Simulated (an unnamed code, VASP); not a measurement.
Two plane-wave programs on N

The input POSCAR:

```
N
1.0
    4.1672328106      0.0000000000      0.0000000000
   -2.0836164053      3.6089294775      0.0000000000
    0.0000000000      0.0000000000      7.0060035100
N
4
Direct
    0.6666666667      0.3333333333      0.6710699600
    0.6666666667      0.3333333333      0.8289300400
    0.3333333333      0.6666666667      0.1710699600
    0.3333333333      0.6666666667      0.3289300400
```

File INCAR.step1:

```
PREC     = Accurate       # precision mode
ENCUT    = 520            # plane-wave cutoff, eV
EDIFF    = 1E-5           # SCF threshold, eV
ISMEAR   = -1             # smearing method
SIGMA    = 0.05           # smearing width, eV
LREAL    = F              # projectors in reciprocal space
LASPH    = T              # aspherical terms in the spheres
NELM     = 80             # most SCF steps
ALGO     = Normal         # electronic algorithm
ISIF     = 2              # what is computed and relaxed
LWAVE    = T              # write WAVECAR
GGA      = PE             # functional
NBANDS   = 18             # bands
```

File INCAR.step2:

```
PREC     = Accurate       # precision mode
ENCUT    = 520            # plane-wave cutoff, eV
EDIFF    = 1E-7           # SCF threshold, eV
ISMEAR   = -1             # smearing method
SIGMA    = 0.05           # smearing width, eV
LREAL    = F              # projectors in reciprocal space
LASPH    = T              # aspherical terms in the spheres
NELM     = 80             # most SCF steps
ALGO     = Normal         # electronic algorithm
ISIF     = 2              # what is computed and relaxed
LWAVE    = F              # write WAVECAR
LCHARG   = T              # write CHGCAR
METAGGA  = R2SCAN         # meta-GGA
LHFCALC  = T              # exact exchange
AEXX     = 0.25           # exact-exchange fraction
LMIXTAU  = T            
PRECFOCK = Normal       
LELF     = T              # ELF
LVHAR    = T            
ISTART   = 1            
NBANDS   = 18             # bands
```

File KPOINTS:

```
regular mesh
0
Gamma
  4 4 2
```

Contents of input.yaml:

```yaml
crystal:
  lattice:
    - [4.1672328106, 0.0, 0.0]
    - [-2.0836164053, 3.6089294775, 0.0]
    - [0.0, 0.0, 7.00600351]
  atoms:
    - { symbol: "N", position: [0.6666666667, 0.3333333333, 0.67106996] }
    - { symbol: "N", position: [0.6666666667, 0.3333333333, 0.82893004] }
    - { symbol: "N", position: [0.3333333333, 0.6666666667, 0.17106996] }
    - { symbol: "N", position: [0.3333333333, 0.6666666667, 0.32893004] }
hamiltonian:
  xc: r2scan0
  pseudopotentials: { kind: paw }
kpoints:
  mp_grid: { grid: [4, 4, 2] }
  band_path:
    path:
      - [[0.0, 0.0, 0.0], [0.5, 0.0, 0.0], [0.3333333333, 0.3333333333, 0.0], [0.0, 0.0, 0.0], [0.0, 0.0, 0.5], [0.5, 0.0, 0.5], [0.3333333333, 0.3333333333, 0.5], [0.0, 0.0, 0.5]]
      - [[0.5, 0.0, 0.5], [0.5, 0.0, 0.0]]
      - [[0.3333333333, 0.3333333333, 0.0], [0.3333333333, 0.3333333333, 0.5]]
    npoints: 4
scf:
  occupations: { method: fermi_dirac, width: 0.05 }
  n_extra_bands: 10
output:
  forces: true
  stress: true
  eigenvalues: true
  fatbands: false
```

Alike in both runs: functional r2SCAN0; k mesh 4 × 4 × 2; occupations fermi-dirac, width 0.05 eV; no spin polarisation.

|  | VASP | unnamed code |
| --- | --- | --- |
| version | VASP 6.6.1 | unnamed code |
| potentials or method | VASP PAW PBE potentials, release 64 (N) | unnamed-code PAW |
| plane-wave cutoff (eV) | 520 | 500 |
| valence electrons in the cell | 20 | 20 |
| task | single point | band structure |

VASP gave:

| Item | Value |
| --- | --- |
| gap on the k mesh at the Fermi level (eV) | 10.67 |
| least direct gap on the mesh (eV) | 10.89 |
| pressure (GPa) | -1.6 |
| traceless stress, the component that is largest in VASP (GPa) | -2.67 |
| rms of the force components (eV/Å) | 0.707 |

Problem. Which values does the unnamed code return?

Solution. gap on the k mesh at the Fermi level (eV): 10.73; least direct gap on the mesh (eV): 10.94; pressure (GPa): -3.7; traceless stress, the component that is largest in VASP (GPa): -7.51; rms of the force components (eV/Å): 1.966.

VASP's potentials were made for PBE, not for r2SCAN0. Atom by atom the forces differ by 1.259 eV/Å (rms over components). With one functional, cell and mesh, what is left measures potentials, basis and numerics.

The k mesh is coarse, so the values compare programs but aren't converged. Noted on VASP's run: the standard files for N, O and F lose accuracy on very short bonds. Noted on the unnamed code's run: the k mesh misses the band edges, so the gap on the mesh is wider than the one along the path.

Time and hardware:

|  | VASP | unnamed code |
| --- | --- | --- |
| wall time | not given | 149 s |
| run on | 1 core | 2 threads |
| processor | Intel Xeon Platinum 8259CL (Skylake/Cascade Lake) | Arm Neoverse V1 |
| launch command | `mpirun -np 1 vasp_std > vasp.out` | `dft run input.yaml --threads 2 --pin off --max-ram 5632MiB --backend cpu --events-out ev --progress --plain --runs-dir out` |

Each run was timed once on a host shared with other jobs, which can slow it. A run may also have computed things that aren't shown. The unnamed code was a development build.
